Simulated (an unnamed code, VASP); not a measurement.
**One calculation of SnO2, two programs**

```xyz
6
Lattice="4.7953 0.0000 0.0000 0.0000 4.7953 0.0000 0.0000 0.0000 3.1642" Properties=species:S:1:pos:R:3 pbc="T T T"
Sn    2.3977    2.3977    1.5821
Sn    0.0000    0.0000    0.0000
O     0.9316    3.8638    1.5821
O     3.8638    0.9316    1.5821
O     1.4661    1.4661    0.0000
O     3.3292    3.3292    0.0000
```

Alike in both runs: task single point; functional PBEsol; k mesh 6 × 6 × 8; occupations gaussian, width 0.02 eV; no spin polarisation.

|  | VASP | unnamed code |
| --- | --- | --- |
| version | VASP 6.6.1 | unnamed code |
| potentials or method | VASP PAW PBE potentials, release 64 (Sn_d, O) | scalar-relativistic, plane waves, PAW |
| plane-wave cutoff (eV) | 520 | 420 |
| valence electrons in the cell | 52 | 52 |

|  | VASP | unnamed code | unnamed code less VASP |
| --- | --- | --- | --- |
| gap on the k mesh at the Fermi level (eV) | 1.02 | 1.02 | +0.006 |
| least direct gap on the mesh (eV) | 1.02 | 1.02 | +0.006 |
| pressure (GPa) | 2.2 | 1.5 | -0.67 |
| traceless stress, the component that is largest in VASP (GPa) | 3.33 | 3.09 | -0.238 |
| rms of the force components (eV/Å) | 0.010 | 0.000 | -0.0096 |

VASP's potentials were made for PBE, not for PBEsol. Atom by atom the forces differ by 0.010 eV/Å (rms over components).

Time and hardware:

|  | VASP | unnamed code |
| --- | --- | --- |
| wall time | not given | 19 s |
| run on | 1 core | 1 thread |
| processor | Intel Xeon 6975P-C (Granite Rapids) | Arm Neoverse N1 |
| launch command | `mpirun -np 1 vasp_std > vasp.out` | `dft run input.yaml --threads 1 --pin off --max-ram 2560MiB --backend cpu --events-out ev --progress --plain --runs-dir out` |

Each time is that of a single run on a shared host, so it is rough. A run may also have computed things that aren't shown. The unnamed code was a development build. These times show the scale of the cost.
